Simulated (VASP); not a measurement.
# BeCdS4 (P4/mmm) in VASP: further runs

Runs on BeCdS4. Level: PBE. Tasks: single point.

All numbers are computed with VASP 6.6.1; they aren't measurements. Logs are shortened: lines on timing, memory, paths and dates and some standing lists are left out, and cuts for length are marked.

**1. The cell of the first run**

It takes space group P4/mmm (No. 123, tetragonal). Conventional cell: a = 3.941 Å, b = 3.941 Å, c = 7.032 Å, α = 90.00°, β = 90.00°, γ = 90.00°. Be (site symmetry 4/mmm) has 8 S at 2.50 Å within 3.3 Å. Cd (site symmetry 4/mmm) has 8 S at 2.79 Å within 3.7 Å. S (site symmetry 2mm) has 2 Be at 2.50 Å and 5 S at 2.79 to 3.09 Å and 2 Cd at 2.79 Å within 3.3 Å.

The cell was generated, and may not be a known phase.

**2. Single point, PBE**

The input, INCAR:

```
SYSTEM = BeCdS4
PREC     = Accurate       ! precision mode
ENCUT    = 600            ! plane-wave cutoff, eV
EDIFF    = 1E-6           ! SCF threshold, eV
ISMEAR   = 0              ! smearing method
SIGMA    = 0.2            ! smearing width, eV
LREAL    = .False.        ! projectors in reciprocal space
LASPH    = .True.         ! aspherical terms in the spheres
NELM     = 120            ! most SCF steps
ALGO     = Normal         ! electronic algorithm
ISIF     = 2              ! what is computed and relaxed
LWAVE    = .False.        ! write WAVECAR
LCHARG   = .True.         ! write CHGCAR
GGA      = PE             ! functional
LELF     = .True.         ! ELF
LVHAR    = .True.       
NBANDS   = 28             ! bands
GGA_COMPAT= .False.
```

The input, KPOINTS:

```
Automatic mesh
0
Gamma
  4 4 3
  0 0 0
```

The input, POSCAR:

```
BeCdS4
1.0
    3.9414615899      0.0000000000      0.0000000000
    0.0000000000      3.9414615899      0.0000000000
    0.0000000000      0.0000000000      7.0318322562
Be Cd S
1 1 4
Direct
    0.5000000000      0.5000000000      0.5000000000
    0.0000000000      0.0000000000      0.0000000000
    0.5000000000      0.0000000000      0.7196463914
    0.0000000000      0.5000000000      0.2803536086
    0.5000000000      0.0000000000      0.2803536086
    0.0000000000      0.5000000000      0.7196463914
```

Potentials or basis: VASP PAW PBE potentials, release 64 (Be, Cd, S).

Run with:

```console
$ cat potpaw_PBE.64/Be/POTCAR potpaw_PBE.64/Cd/POTCAR potpaw_PBE.64/S/POTCAR > POTCAR
$ mpirun -np 1 vasp_std > vasp.out
```

OUTCAR:

```text
SYSTEM = BeCdS4
   PREC = Accurate
   ENCUT = 600
   EDIFF = 1E-6
   ISMEAR = 0
   LREAL = .False.
   LASPH = .True.
   NELM = 120
   ISIF = 2
   GGA = PE

 ion  position               nearest neighbor table
   1  0.500  0.500  0.500-   3 2.50   4 2.50   5 2.50   6 2.50   3 2.50   5 2.50   4 2.50   6 2.50

   2  0.000  0.000  0.000-   3 2.79   4 2.79   5 2.79   6 2.79   4 2.79   6 2.79   3 2.79   5 2.79

   3  0.500  0.000  0.720-   1 2.50   1 2.50   6 2.79   6 2.79   6 2.79   6 2.79   2 2.79   2 2.79

   4  0.000  0.500  0.280-   1 2.50   1 2.50   5 2.79   5 2.79   5 2.79   5 2.79   2 2.79   2 2.79

   5  0.500  0.000  0.280-   1 2.50   1 2.50   4 2.79   4 2.79   4 2.79   4 2.79   2 2.79   2 2.79

   6  0.000  0.500  0.720-   1 2.50   1 2.50   3 2.79   3 2.79   3 2.79   3 2.79   2 2.79   2 2.79

  LATTYP: Found a simple tetragonal cell.
 ALAT       =     3.9414615899
 C/A-ratio  =     1.7840671781

  Lattice vectors:

 A1 = (   3.9414615899,   0.0000000000,   0.0000000000)
 A2 = (   0.0000000000,   3.9414615899,   0.0000000000)
 A3 = (   0.0000000000,   0.0000000000,   7.0318322562)

Analysis of symmetry for initial positions (statically):
=====================================================================
 Subroutine PRICEL returns:
 Original cell was already a primitive cell.

 Routine SETGRP: Setting up the symmetry group for a
 simple tetragonal supercell.

 Subroutine GETGRP returns: Found 16 space group operations
 (whereof 16 operations were pure point group operations)
 out of a pool of 16 trial point group operations.

The static configuration has the point symmetry D_4h.

Analysis of symmetry for dynamics (positions and initial velocities):
=====================================================================
 Subroutine PRICEL returns:
 Original cell was already a primitive cell.

 Routine SETGRP: Setting up the symmetry group for a
 simple tetragonal supercell.

 Subroutine GETGRP returns: Found 16 space group operations
 (whereof 16 operations were pure point group operations)
 out of a pool of 16 trial point group operations.

The dynamic configuration has the point symmetry D_4h.

 Subroutine INISYM returns: Found 16 space group operations
 (whereof 16 operations are pure point group operations),
 and found     1 'primitive' translations

----------------------------------------------------------------------------------------

                                     Primitive cell

  volume of cell :     109.2404

  direct lattice vectors                    reciprocal lattice vectors
     3.941461590  0.000000000  0.000000000     0.253712989  0.000000000  0.000000000
     0.000000000  3.941461590  0.000000000     0.000000000  0.253712989  0.000000000
     0.000000000  0.000000000  7.031832256     0.000000000  0.000000000  0.142210446

  length of vectors
     3.941461590  3.941461590  7.031832256     0.253712989  0.253712989  0.142210446

  position of ions in fractional coordinates (direct lattice)
     0.500000000  0.500000000  0.500000000
     0.000000000  0.000000000  0.000000000
     0.500000000  0.000000000  0.719646391
     0.000000000  0.500000000  0.280353609
     0.500000000  0.000000000  0.280353609
     0.000000000  0.500000000  0.719646391

  ion indices of the primitive-cell ions
   primitive index   ion index
                 1           1
                 2           2
                 3           3
                 4           4
                 5           5
                 6           6

----------------------------------------------------------------------------------------

 KPOINTS: Automatic mesh

Automatic generation of k-mesh.
 Grid dimensions read from file:
 generate k-points for:    4    4    3

 Generating k-lattice:

  Cartesian coordinates                     Fractional coordinates (reciprocal lattice)
     0.063428247  0.000000000  0.000000000     0.250000000  0.000000000  0.000000000
     0.000000000  0.063428247  0.000000000     0.000000000  0.250000000  0.000000000
     0.000000000  0.000000000  0.047403482     0.000000000  0.000000000  0.333333333

  Length of vectors
     0.063428247  0.063428247  0.047403482

  Shift w.r.t. Gamma in fractional coordinates (k-lattice)
     0.000000000  0.000000000  0.000000000

 Subroutine IBZKPT returns following result:
 ===========================================

 Found     12 irreducible k-points:

 Following reciprocal coordinates:
            Coordinates               Weight
  0.000000  0.000000  0.000000      1.000000
  0.250000  0.000000  0.000000      4.000000
  0.500000  0.000000  0.000000      2.000000
  0.250000  0.250000  0.000000      4.000000
  0.500000  0.250000  0.000000      4.000000
  0.500000  0.500000  0.000000      1.000000
  0.000000  0.000000  0.333333      2.000000
  0.250000  0.000000  0.333333      8.000000
  0.500000  0.000000  0.333333      4.000000
  0.250000  0.250000  0.333333      8.000000
  0.500000  0.250000  0.333333      8.000000
  0.500000  0.500000  0.333333      2.000000
   k-points           NKPTS =     12   k-points in BZ     NKDIM =     12   number of bands    NBANDS=     28
   number of dos      NEDOS =    301   number of ions     NIONS =      6
   total plane-waves  NPLWV =  57344
   dimension x,y,z NGX =    32 NGY =   32 NGZ =   56
   dimension x,y,z NGXF=    64 NGYF=   64 NGZF=  112
   ions per type =               1   1   4
   NGX,Y,Z   is equivalent  to a cutoff of  13.50, 13.50, 13.24 a.u.
   NGXF,Y,Z  is equivalent  to a cutoff of  26.99, 26.99, 26.48 a.u.
 SYSTEM =  BeCdS4
   PREC   = accura    normal or accurate (medium, high low for compatibility)
   ISTART =      0    job   : 0-new  1-cont  2-samecut
   ICHARG =      2    charge: 1-file 2-atom 10-const
   ISPIN  =      1    spin polarized calculation?
   LNONCOLLINEAR =      F non collinear calculations
   LSORBIT =      F    spin-orbit coupling
   LASPH  =      T    aspherical Exc in radial PAW
   ENCUT  =  600.0 eV  44.10 Ry    6.64 a.u.   7.87  7.87 14.04*2*pi/ulx,y,z
   NELM   =    120;   NELMIN=  2; NELMDL= -5     # of ELM steps
   EDIFF  = 0.1E-05   stopping-criterion for ELM
   LREAL  =      F    real-space projection
   EDIFFG = 0.1E-04   stopping-criterion for IOM
   NSW    =      0    number of steps for IOM
   IBRION =     -1    ionic relax: 0-MD 1-quasi-New 2-CG
   NFREE  =      0    steps in history (QN), initial steepest desc. (CG)
   ISIF   =      2    stress and relaxation
   ISYM   =      2    0-nonsym 1-usesym 2-fastsym
   POTIM  = 0.5000    time-step for ionic-motion
   TEBEG  =    0.0;   TEEND  =   0.0 temperature during run
   PSTRESS=    0.0 pullay stress
   NELECT =      38.0000    total number of electrons
   NUPDOWN=      -1.0000    fix difference up-down
   EMIN   =  10.00;   EMAX   =-10.00  energy-range for DOS
   EFERMI =   0.00;   METHOD = LEGACY
   ISMEAR =     0;   SIGMA  =   0.20  broadening in eV -4-tet -1-fermi 0-gaus
   EFERMI_NEDOS =   21; number of points for ismear=-14 and -15
   IALGO  =     38    algorithm
   IMIX   =      4    mixing-type and parameters
     AMIX     =   0.40;   BMIX     =  1.00
     AMIX_MAG =   1.60;   BMIX_MAG =  1.00
  volume/ion in A,a.u.               =      18.21       122.87
  Fermi-wavevector in a.u.,A,eV,Ry     =   1.151353  2.175741 18.036056  1.325613
  Thomas-Fermi vector in A             =   2.288011
   LORBIT       =      0    0 simple, 1 ext, 2 COOP (PROOUT), +10 PAW based schemes
   GGA     = PE    functional components
   LHFCALC =     F    Hartree Fock is set to
   AEXX    =    0.0000 exact exchange contribution
   IVDW    =     0    specifies the selected vdW correction
   LEPSILON=     F    determine dielectric tensor
   LRPA    =     F    only Hartree local field effects (RPA)
 non-spin polarized calculation
 Gauss-broadening in eV      SIGMA  =   0.20
  energy-cutoff  :      600.00
  volume of cell :      109.24
 maximum number of plane-waves:      3664
 NGX is ok and might be reduce to    32

 number of electron      38.0000012 magnetization

 Free energy of the ion-electron system (eV)
  ---------------------------------------------------
  ext. energy  EPLUGINS =         0.00000000
  ---------------------------------------------------
  free energy    TOTEN  =       -19.45034273 eV

  energy without entropy =      -19.39129413  energy(sigma->0) =      -19.42081843

 E-fermi :   4.9085     XC(G=0): -10.0313

 val. band max:        4.8920547318   @ k =   0.5000   0.2500   0.0000
 cond. band min:       4.9407904039   @ k =   0.0000   0.0000   0.3333
 fundamental gap:      0.0487356721
 Fermi energy:         4.9084647629

 k-point     1 :       0.0000    0.0000    0.0000
  band No.  band energies     occupation
      1     -10.2941      2.00000
      2      -9.4693      2.00000
      3      -6.2310      2.00000
      4      -5.4209      2.00000
      5      -3.8875      2.00000
      6      -3.8875      2.00000
[... 20 lines left out ...]
     27      12.1110      0.00000
     28      12.1321      0.00000

 k-point     2 :       0.2500    0.0000    0.0000
  band No.  band energies     occupation
      1      -9.8502      2.00000
      2      -9.0598      2.00000
      3      -7.0279      2.00000
      4      -6.3853      2.00000
      5      -3.8633      2.00000
      6      -3.8182      2.00000
[... 20 lines left out ...]
     27      10.7244      0.00000
     28      12.4454      0.00000

 k-point     3 :       0.5000    0.0000    0.0000
  band No.  band energies     occupation
      1      -8.6390      2.00000
      2      -8.5914      2.00000
      3      -8.0242      2.00000
      4      -7.8037      2.00000
      5      -3.8704      2.00000
      6      -3.8392      2.00000
[... 244 lines left out ...]
      3      -7.7973      2.00000
      4      -7.7937      2.00000
      5      -3.7984      2.00000
      6      -3.7794      2.00000
[... 20 lines left out ...]
     27      11.0966      0.00000
     28      11.9201      0.00000

 k-point    12 :       0.5000    0.5000    0.3333
  band No.  band energies     occupation
      1      -8.1527      2.00000
      2      -8.1527      2.00000
      3      -7.5468      2.00000
      4      -7.5468      2.00000
      5      -3.9029      2.00000
      6      -3.8404      2.00000
[... 20 lines left out ...]
     27      10.8366      0.00000
     28      12.7664      0.00000

------------------------ aborting loop because EDIFF is reached ----------------------------------------

  FORCE on cell =-STRESS in cart. coord.  units (eV):
  Direction    XX          YY          ZZ          XY          YZ          ZX
  --------------------------------------------------------------------------------------
  -------------------------------------------------------------------------------------
  Total        0.4334672      0.4334672      0.4553618      0.0000000      0.0000000     -0.0000000
  in kB        6.3574616      6.3574616      6.6785799      0.0000000      0.0000000     -0.0000000
  external PRESSURE =       6.4645010 kB  Pullay stress =       0.0000000 kB

 VOLUME and BASIS-vectors are now :
 -----------------------------------------------------------------------------
  energy-cutoff  :      600.00
  volume of cell :      109.24
      direct lattice vectors                 reciprocal lattice vectors
     3.941461590  0.000000000  0.000000000     0.253712989  0.000000000  0.000000000
     0.000000000  3.941461590  0.000000000     0.000000000  0.253712989  0.000000000
     0.000000000  0.000000000  7.031832256     0.000000000  0.000000000  0.142210446

 POSITION                                       TOTAL-FORCE (eV/Angst)
 -----------------------------------------------------------------------------------
      1.97073      1.97073      3.51592         0.000000      0.000000     -0.000000
      0.00000      0.00000      0.00000         0.000000      0.000000     -0.000000
      1.97073      0.00000      5.06043         0.000000      0.000000     -0.008036
      0.00000      1.97073      1.97140        -0.000000     -0.000000      0.008036
      1.97073      0.00000      1.97140        -0.000000      0.000000      0.008036
      0.00000      1.97073      5.06043         0.000000     -0.000000     -0.008036
 -----------------------------------------------------------------------------------
    total drift:                                0.000000      0.000000      0.000000

  FREE ENERGIE OF THE ION-ELECTRON SYSTEM (eV)
  ---------------------------------------------------
  free  energy   TOTEN  =       -19.4503427334 eV

  energy  without entropy=      -19.3912941275  energy(sigma->0) =      -19.42081843
```

It took 36 s on 1 thread of Intel Xeon (Emerald Rapids), shared host; peak memory 0.24 GiB.

Results:

- Free energy: -19.4503 eV
- Pressure: 0.6 GPa
- Largest force: 0.008 eV/Å
- Band gap on the k mesh: zero (bands 19 and 20 overlap by 3.73 eV)

Forces on the atoms (eV/Å):
```
Be   0.000  0.000  0.000
Cd   0.000  0.000  0.000
S    0.000  0.000 -0.008
S    0.000  0.000  0.008
S    0.000  0.000  0.008
S    0.000  0.000 -0.008
```

Caveat: the k points lie up to 0.40 Å⁻¹ apart, too coarse for converged energies and pressures of a metal.

**3. Single point, PBE**

This run uses another cell than the first one, of 22.04 Å³/atom.

The input, INCAR:

```
PREC = Accurate ; ENCUT = 600
EDIFF = 1E-6 ; ISMEAR = 0
SIGMA = 0.2 ; LREAL = F
LASPH = T ; NELM = 120
ALGO = Normal ; ISIF = 2
LWAVE = F ; LCHARG = F
GGA = PE ; NBANDS = 28
GGA_COMPAT = F
```

The input, KPOINTS:

```
regular mesh
0
Gamma
  3 3 4
```

The input, POSCAR:

```
BeCdS4
1.0
    5.7368479395      0.0000000000      0.0000000000
    0.0000000000      5.7368479395      0.0000000000
    0.0000000000      0.0000000000      4.0175141905
Be Cd S
1 1 4
Direct
    0.0000000000      0.0000000000      0.0000000000
    0.5000000000      0.5000000000      0.5000000000
    0.7436343574      0.7436343574      0.0000000000
    0.2563656426      0.2563656426      0.0000000000
    0.2563656426      0.7436343574      0.0000000000
    0.7436343574      0.2563656426      0.0000000000
```

Potentials or basis: VASP PAW PBE potentials, release 64 (Be, Cd, S).

Run with:

```console
$ cat potpaw_PBE.64/Be/POTCAR potpaw_PBE.64/Cd/POTCAR potpaw_PBE.64/S/POTCAR > POTCAR
$ mpirun -np 1 vasp_std > vasp.out
```

OUTCAR:

```text
PREC = Accurate
   ENCUT = 600
   EDIFF = 1E-6
   ISMEAR = 0
   LREAL = F
   LASPH = T
   NELM = 120
   ISIF = 2
   GGA = PE

 ion  position               nearest neighbor table
   1  0.000  0.000  0.000-   3 2.08   4 2.08   5 2.08   6 2.08
   2  0.500  0.500  0.500-   3 2.82   4 2.82   5 2.82   6 2.82   3 2.82   4 2.82   5 2.82   6 2.82

   3  0.744  0.744  0.000-   1 2.08   2 2.82   2 2.82
   4  0.256  0.256  0.000-   1 2.08   2 2.82   2 2.82
   5  0.256  0.744  0.000-   1 2.08   2 2.82   2 2.82
   6  0.744  0.256  0.000-   1 2.08   2 2.82   2 2.82

[... 468 lines left out ...]
  -------------------------------------------------------------------------------------
  Total       -0.0069011     -0.0069011     -0.0508619      0.0000000     -0.0000000      0.0000000
  in kB       -0.0836229     -0.0836229     -0.6163096      0.0000000     -0.0000000      0.0000000
  external PRESSURE =      -0.2611851 kB  Pullay stress =       0.0000000 kB

 VOLUME and BASIS-vectors are now :
 -----------------------------------------------------------------------------
  energy-cutoff  :      600.00
  volume of cell :      132.22
      direct lattice vectors                 reciprocal lattice vectors
     5.736847939  0.000000000  0.000000000     0.174311749  0.000000000  0.000000000
     0.000000000  5.736847939  0.000000000     0.000000000  0.174311749  0.000000000
     0.000000000  0.000000000  4.017514191     0.000000000  0.000000000  0.248910135

 POSITION                                       TOTAL-FORCE (eV/Angst)
 -----------------------------------------------------------------------------------
      0.00000      0.00000      0.00000         0.000000     -0.000000      0.000000
      2.86842      2.86842      2.00876         0.000000     -0.000000      0.000000
      4.26612      4.26612      0.00000         0.083088      0.083088      0.000000
      1.47073      1.47073      0.00000        -0.083088     -0.083088      0.000000
      1.47073      4.26612      0.00000        -0.083088      0.083088      0.000000
      4.26612      1.47073      0.00000         0.083088     -0.083088     -0.000000
 -----------------------------------------------------------------------------------
    total drift:                                0.000000     -0.000000      0.000000

  FREE ENERGIE OF THE ION-ELECTRON SYSTEM (eV)
  ---------------------------------------------------
  free  energy   TOTEN  =       -19.9800368335 eV

  energy  without entropy=      -19.9182000648  energy(sigma->0) =      -19.94911845
```

OSZICAR:

```text
N       E                     dE             d eps       ncg     rms          rms(c)
DAV:   1     0.244549177836E+03    0.24455E+03   -0.18782E+04   504   0.134E+03
DAV:   2    -0.144968895605E+01   -0.24600E+03   -0.23652E+03   612   0.274E+02
DAV:   3    -0.206526986688E+02   -0.19203E+02   -0.18891E+02   620   0.763E+01
DAV:   4    -0.210007044652E+02   -0.34801E+00   -0.34699E+00   624   0.107E+01
DAV:   5    -0.210070040130E+02   -0.62995E-02   -0.62986E-02   628   0.148E+00    0.138E+01
DAV:   6    -0.200690726302E+02    0.93793E+00   -0.13501E+00   612   0.133E+01    0.913E+00
DAV:   7    -0.199780279126E+02    0.91045E-01   -0.73012E-01   584   0.491E+00    0.379E+00
DAV:   8    -0.199797980269E+02   -0.17701E-02   -0.11959E-01   568   0.312E+00    0.101E+00
DAV:   9    -0.199794458058E+02    0.35222E-03   -0.10932E-02   580   0.979E-01    0.277E-01
DAV:  10    -0.199798121207E+02   -0.36631E-03   -0.20534E-03   556   0.333E-01    0.605E-02
DAV:  11    -0.199799810118E+02   -0.16889E-03   -0.36539E-04   588   0.131E-01    0.676E-02
DAV:  12    -0.199800249927E+02   -0.43981E-04   -0.73961E-05   556   0.437E-02    0.183E-02
DAV:  13    -0.199800347398E+02   -0.97471E-05   -0.16669E-05   576   0.270E-02    0.169E-02
DAV:  14    -0.199800364230E+02   -0.16832E-05   -0.39714E-06   488   0.122E-02    0.449E-03
DAV:  15    -0.199800368335E+02   -0.41057E-06   -0.93551E-07   456   0.728E-03
   1 F= -.19980037E+02 E0= -.19949118E+02  d E =-.618368E-01
```

stdout:

```text
POSCAR found type information on POSCAR BeCdS
 POSCAR found :  3 types and       6 ions
 scaLAPACK will be used
 LDA part: xc-table for (Slater+PW92), standard interpolation
 POSCAR, INCAR and KPOINTS ok, starting setup
 FFT: planning ... GRIDC
 FFT: planning ... GRID_SOFT
 FFT: planning ... GRID
 WAVECAR not read
 entering main loop
```

Wall time 50 s (1 thread of Intel Xeon 8481C, shared host); peak memory 0.26 GiB.

Results:

| Item | Value |
| --- | --- |
| Free energy | -19.9800 eV |
| Pressure | 0.0 GPa |
| Largest force | 0.118 eV/Å |
| Band gap on the k mesh | zero (bands 19 and 20 overlap by 1.67 eV) |

Forces on the atoms (eV/Å):
```
Be   0.000  0.000  0.000
Cd   0.000  0.000  0.000
S    0.083  0.083  0.000
S   -0.083 -0.083  0.000
S   -0.083  0.083  0.000
S    0.083 -0.083  0.000
```

Caveat: the k points lie up to 0.39 Å⁻¹ apart, too coarse for converged energies and pressures of a metal.

The gap in the log of VASP goes by the Fermi energy; the results here count the filled bands.